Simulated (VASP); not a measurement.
# HoO3 (Pm-3m) in VASP: single point with PBE

Aim: the single point of HoO3 with PBE.

Everything below comes from runs of VASP 6.6.1. Logs are shortened: lines on timing, memory, paths and dates and some standing lists are left out, and cuts for length are marked.

## (1) The cell of the first run

It takes space group Pm-3m (No. 221, cubic). Conventional cell: a = 4.412 Å, b = 4.412 Å, c = 4.412 Å, α = 90.00°, β = 90.00°, γ = 90.00°. Ho (site symmetry m-3m) has 6 O at 2.21 Å within 2.9 Å. Within 2.9 Å of O (site symmetry 4/mmm) lie 2 Ho at 2.21 Å.

## (2) Single point, PBE

Contents of POSCAR:

```
HoO3
1.0
    4.4120304244      0.0000000000      0.0000000000
    0.0000000000      4.4120304244      0.0000000000
    0.0000000000      0.0000000000      4.4120304244
Ho O
1 3
Direct
    0.5000000000      0.5000000000      0.5000000000
    0.5000000000      0.5000000000      0.0000000000
    0.0000000000      0.5000000000      0.5000000000
    0.5000000000      0.0000000000      0.5000000000
```

Contents of INCAR.step1:

```
ALGO = Normal
EDIFF = 1E-6
ENCUT = 520
GGA = PE
GGA_COMPAT = F
ISIF = 2
ISMEAR = 0
LASPH = T
LCHARG = T
LMAXMIX = 6
LORBIT = 11
LREAL = F
LWAVE = F
NBANDS = 22
NEDOS = 2001
NELM = 200
PREC = Accurate
SIGMA = 0.1
```

Contents of KPOINTS.step1:

```
k-points
0
Gamma
  10 10 10
```

Contents of INCAR.step2:

```
ALGO = Normal
EDIFF = 1E-6
ENCUT = 520
GGA = PE
GGA_COMPAT = F
ICHARG = 11
ISIF = 2
ISMEAR = -5
LASPH = T
LCHARG = F
LMAXMIX = 6
LORBIT = 10
LREAL = F
LWAVE = F
NEDOS = 2001
NELM = 200
PREC = Accurate
SIGMA = 0.1
```

Contents of KPOINTS.step2:

```
k-points
0
Gamma
  15 15 15
```

Potentials or basis: VASP PAW PBE potentials, release 64 (Ho_3, O), 4f in core.

Launch:

```
> cat potpaw_PBE.64/Ho_3/POTCAR potpaw_PBE.64/O/POTCAR > POTCAR
> cp INCAR.step1 INCAR
> cp KPOINTS.step1 KPOINTS
> mpirun -np 1 vasp_std > vasp.out
> cp INCAR.step2 INCAR
> cp KPOINTS.step2 KPOINTS
> mpirun -np 1 vasp_std > vasp.out
```

OUTCAR:

```text
EDIFF = 1E-6
   ENCUT = 520
   GGA = PE
   ICHARG = 11
   ISIF = 2
   ISMEAR = -5
   LASPH = T
   LORBIT = 10
   LREAL = F
   NELM = 200
   PREC = Accurate

 ion  position               nearest neighbor table
   1  0.500  0.500  0.500-   2 2.21   3 2.21   4 2.21   2 2.21   4 2.21   3 2.21
   2  0.500  0.500  0.000-   1 2.21   1 2.21
   3  0.000  0.500  0.500-   1 2.21   1 2.21
   4  0.500  0.000  0.500-   1 2.21   1 2.21

  LATTYP: Found a simple cubic cell.
 ALAT       =     4.4120304244

  Lattice vectors:

 A1 = (   4.4120304244,   0.0000000000,   0.0000000000)
 A2 = (   0.0000000000,   4.4120304244,   0.0000000000)
 A3 = (   0.0000000000,   0.0000000000,   4.4120304244)

Analysis of symmetry for initial positions (statically):
=====================================================================
 Subroutine PRICEL returns:
 Original cell was already a primitive cell.

 Routine SETGRP: Setting up the symmetry group for a
 simple cubic supercell.

 Subroutine GETGRP returns: Found 48 space group operations
 (whereof 48 operations were pure point group operations)
 out of a pool of 48 trial point group operations.

The static configuration has the point symmetry O_h .

Analysis of symmetry for dynamics (positions and initial velocities):
=====================================================================
 Subroutine PRICEL returns:
 Original cell was already a primitive cell.

 Routine SETGRP: Setting up the symmetry group for a
 simple cubic supercell.

 Subroutine GETGRP returns: Found 48 space group operations
 (whereof 48 operations were pure point group operations)
 out of a pool of 48 trial point group operations.

The dynamic configuration has the point symmetry O_h .

 Subroutine INISYM returns: Found 48 space group operations
 (whereof 48 operations are pure point group operations),
 and found     1 'primitive' translations

----------------------------------------------------------------------------------------

                                     Primitive cell

  volume of cell :      85.8846

  direct lattice vectors                    reciprocal lattice vectors
     4.412030424  0.000000000  0.000000000     0.226653015  0.000000000  0.000000000
     0.000000000  4.412030424  0.000000000     0.000000000  0.226653015  0.000000000
     0.000000000  0.000000000  4.412030424     0.000000000  0.000000000  0.226653015

  length of vectors
     4.412030424  4.412030424  4.412030424     0.226653015  0.226653015  0.226653015

  position of ions in fractional coordinates (direct lattice)
     0.500000000  0.500000000  0.500000000
     0.500000000  0.500000000  0.000000000
     0.000000000  0.500000000  0.500000000
     0.500000000  0.000000000  0.500000000

  ion indices of the primitive-cell ions
   primitive index   ion index
                 1           1
                 2           2
                 3           3
                 4           4

----------------------------------------------------------------------------------------

 KPOINTS: k-points

Automatic generation of k-mesh.
 Grid dimensions read from file:
 generate k-points for:   15   15   15

 Generating k-lattice:

  Cartesian coordinates                     Fractional coordinates (reciprocal lattice)
     0.015110201  0.000000000  0.000000000     0.066666667  0.000000000  0.000000000
     0.000000000  0.015110201  0.000000000     0.000000000  0.066666667  0.000000000
     0.000000000  0.000000000  0.015110201     0.000000000  0.000000000  0.066666667

  Length of vectors
     0.015110201  0.015110201  0.015110201

  Shift w.r.t. Gamma in fractional coordinates (k-lattice)
     0.000000000  0.000000000  0.000000000

 TETIRR: Found   1667 inequivalent tetrahedra from    20250

 Subroutine IBZKPT returns following result:
 ===========================================

 Found    120 irreducible k-points:

 Following reciprocal coordinates:
            Coordinates               Weight
  0.000000  0.000000  0.000000      1.000000
  0.066667  0.000000  0.000000      6.000000
  0.133333  0.000000  0.000000      6.000000
  0.200000  0.000000  0.000000      6.000000
  0.266667  0.000000  0.000000      6.000000
  0.333333  0.000000  0.000000      6.000000
[... 16 lines left out ...]
  0.266667  0.200000  0.000000     24.000000
  0.333333  0.200000  0.000000     24.000000
 [... further k-points ...]
   k-points           NKPTS =    120   k-points in BZ     NKDIM =    120   number of bands    NBANDS=     17
   number of dos      NEDOS =   2001   number of ions     NIONS =      4
   total plane-waves  NPLWV =  46656
   dimension x,y,z NGX =    36 NGY =   36 NGZ =   36
   dimension x,y,z NGXF=    72 NGYF=   72 NGZF=   72
   ions per type =               1   3
   NGX,Y,Z   is equivalent  to a cutoff of  13.56, 13.56, 13.56 a.u.
   NGXF,Y,Z  is equivalent  to a cutoff of  27.13, 27.13, 27.13 a.u.
 SYSTEM =  unknown system
   PREC   = accura    normal or accurate (medium, high low for compatibility)
   ISTART =      0    job   : 0-new  1-cont  2-samecut
   ICHARG =     11    charge: 1-file 2-atom 10-const
   ISPIN  =      1    spin polarized calculation?
   LNONCOLLINEAR =      F non collinear calculations
   LSORBIT =      F    spin-orbit coupling
   LASPH  =      T    aspherical Exc in radial PAW
   ENCUT  =  520.0 eV  38.22 Ry    6.18 a.u.   8.20  8.20  8.20*2*pi/ulx,y,z
   NELM   =    200;   NELMIN=  2; NELMDL=  0     # of ELM steps
   EDIFF  = 0.1E-05   stopping-criterion for ELM
   LREAL  =      F    real-space projection
   EDIFFG = 0.1E-04   stopping-criterion for IOM
   NSW    =      0    number of steps for IOM
   IBRION =     -1    ionic relax: 0-MD 1-quasi-New 2-CG
   NFREE  =      0    steps in history (QN), initial steepest desc. (CG)
   ISIF   =      2    stress and relaxation
   ISYM   =      2    0-nonsym 1-usesym 2-fastsym
   POTIM  = 0.5000    time-step for ionic-motion
   TEBEG  =    0.0;   TEEND  =   0.0 temperature during run
   PSTRESS=    0.0 pullay stress
   NELECT =      27.0000    total number of electrons
   NUPDOWN=      -1.0000    fix difference up-down
   EMIN   =  10.00;   EMAX   =-10.00  energy-range for DOS
   EFERMI =   0.00;   METHOD = LEGACY
   ISMEAR =    -5;   SIGMA  =   0.10  broadening in eV -4-tet -1-fermi 0-gaus
   EFERMI_NEDOS =   21; number of points for ismear=-14 and -15
   IALGO  =     38    algorithm
   IMIX   =      4    mixing-type and parameters
     AMIX     =   0.40;   BMIX     =  1.00
     AMIX_MAG =   1.60;   BMIX_MAG =  1.00
  volume/ion in A,a.u.               =      21.47       144.89
  Fermi-wavevector in a.u.,A,eV,Ry     =   1.113160  2.103567 16.859321  1.239125
  Thomas-Fermi vector in A             =   2.249742
   LORBIT       =     10    0 simple, 1 ext, 2 COOP (PROOUT), +10 PAW based schemes
   GGA     = PE    functional components
   LHFCALC =     F    Hartree Fock is set to
   AEXX    =    0.0000 exact exchange contribution
   IVDW    =     0    specifies the selected vdW correction
   LEPSILON=     F    determine dielectric tensor
   LRPA    =     F    only Hartree local field effects (RPA)
 non-spin polarized calculation
 Fermi weights with tetrahedron method with Bloechl corrections
  energy-cutoff  :      520.00
  volume of cell :       85.88
 maximum number of plane-waves:      2338
 NGX is ok and might be reduce to    36

 number of electron      26.9999978 magnetization

 Free energy of the ion-electron system (eV)
  ---------------------------------------------------
  ext. energy  EPLUGINS =         0.00000000
  ---------------------------------------------------
  free energy    TOTEN  =       -23.41810693 eV

  energy without entropy =      -23.41810693  energy(sigma->0) =      -23.41810693

 E-fermi :  -3.2981     XC(G=0):  -7.6394

 val. band max:       -3.2621378029   @ k =   0.0667   0.0667   0.0667
 cond. band min:      -3.3043123428   @ k =   0.2000   0.2000   0.1333
 fundamental gap:     -0.0421745399
 Fermi energy:        -3.2980610130

 k-point     1 :       0.0000    0.0000    0.0000
  band No.  band energies     occupation
      1     -23.2740      2.00000
      2     -23.2740      2.00000
      3     -23.2740      2.00000
      4     -19.0235      2.00000
      5     -18.7521      2.00000
      6     -18.7521      2.00000
[... 9 lines left out ...]
     16       3.4284      0.00000
     17       3.9921      0.00000

 k-point     2 :       0.0667    0.0000    0.0000
  band No.  band energies     occupation
      1     -23.2998      2.00000
      2     -23.2737      2.00000
      3     -23.2737      2.00000
      4     -19.0054      2.00000
      5     -18.7519      2.00000
      6     -18.7171      2.00000
[... 9 lines left out ...]
     16       3.4842      0.00000
     17       4.0125      0.00000

 k-point     3 :       0.1333    0.0000    0.0000
  band No.  band energies     occupation
      1     -23.3702      2.00000
      2     -23.2729      2.00000
      3     -23.2729      2.00000
      4     -18.9733      2.00000
      5     -18.7512      2.00000
      6     -18.6004      2.00000
[... 392 lines left out ...]
 k-point    23 :       0.2667    0.2000    0.0000
  band No.  band energies     occupation
      1     -23.5702      2.00000
      2     -23.4641      2.00000
      3     -23.2682      2.00000
      4     -18.8566      2.00000
      5     -18.4163      2.00000
      6     -18.1650      2.00000
[... 9 lines left out ...]
     16       4.4944      0.00000
     17       4.6968      0.00000

 k-point    24 :       0.3333    0.2000    0.0000
  band No.  band energies     occupation
      1     -23.6638      2.00000
      2     -23.4628      2.00000
      3     -23.2670      2.00000
      4     -18.8514      2.00000
      5     -18.4110      2.00000
      6     -17.9380      2.00000
[... 9 lines left out ...]
     16       4.4882      0.00000
     17       5.0123      0.00000

 [... further k-points ...]

------------------------ aborting loop because EDIFF is reached ----------------------------------------

  FORCE on cell =-STRESS in cart. coord.  units (eV):
  Direction    XX          YY          ZZ          XY          YZ          ZX
  --------------------------------------------------------------------------------------
  -------------------------------------------------------------------------------------
  Total        0.0610213      0.0610213      0.0610213     -0.0000000     -0.0000000      0.0000000
  in kB        1.1383520      1.1383520      1.1383520     -0.0000000     -0.0000000      0.0000000
  external PRESSURE =       1.1383520 kB  Pullay stress =       0.0000000 kB

 VOLUME and BASIS-vectors are now :
 -----------------------------------------------------------------------------
  energy-cutoff  :      520.00
  volume of cell :       85.88
      direct lattice vectors                 reciprocal lattice vectors
     4.412030424  0.000000000  0.000000000     0.226653015  0.000000000  0.000000000
     0.000000000  4.412030424  0.000000000     0.000000000  0.226653015  0.000000000
     0.000000000  0.000000000  4.412030424     0.000000000  0.000000000  0.226653015

 POSITION                                       TOTAL-FORCE (eV/Angst)
 -----------------------------------------------------------------------------------
      2.20602      2.20602      2.20602         0.000000      0.000000      0.000000
      2.20602      2.20602      0.00000         0.000000      0.000000      0.000000
      0.00000      2.20602      2.20602         0.000000      0.000000      0.000000
      2.20602      0.00000      2.20602         0.000000      0.000000      0.000000
 -----------------------------------------------------------------------------------
    total drift:                                0.000000      0.000000      0.000000

  FREE ENERGIE OF THE ION-ELECTRON SYSTEM (eV)
  ---------------------------------------------------
  free  energy   TOTEN  =       -23.4181069309 eV

  energy  without entropy=      -23.4181069309  energy(sigma->0) =      -23.41810693

 total charge

# of ion       s       p       d       tot
------------------------------------------
    1        0.390   6.971   1.425   8.786
    2        1.596   3.225   0.000   4.821
    3        1.596   3.225   0.000   4.821
    4        1.596   3.225   0.000   4.821
--------------------------------------------------
tot          5.179  16.646   1.425  23.250
```

It took 69 s on 1 thread of Intel Xeon 6975P-C (Granite Rapids), shared host; peak memory 0.31 GiB.

Results:

| Property | Result |
| --- | --- |
| Valence electrons inside the program's atomic spheres | Ho 8.79; O 4.82 |

Caveat: spin-orbit coupling is left out, which moves the levels of the heavy elements; the 4f electrons are frozen in the core, so they carry no moment and show no levels; an odd number of electrons without spin polarisation forces a metal; a magnetic or distorted state may lie lower; the run has no spin polarisation; tetrahedron occupations give inexact forces and stress in metals. Spin polarisation is off, so any magnetic state and its effect on volume and gap are missing.
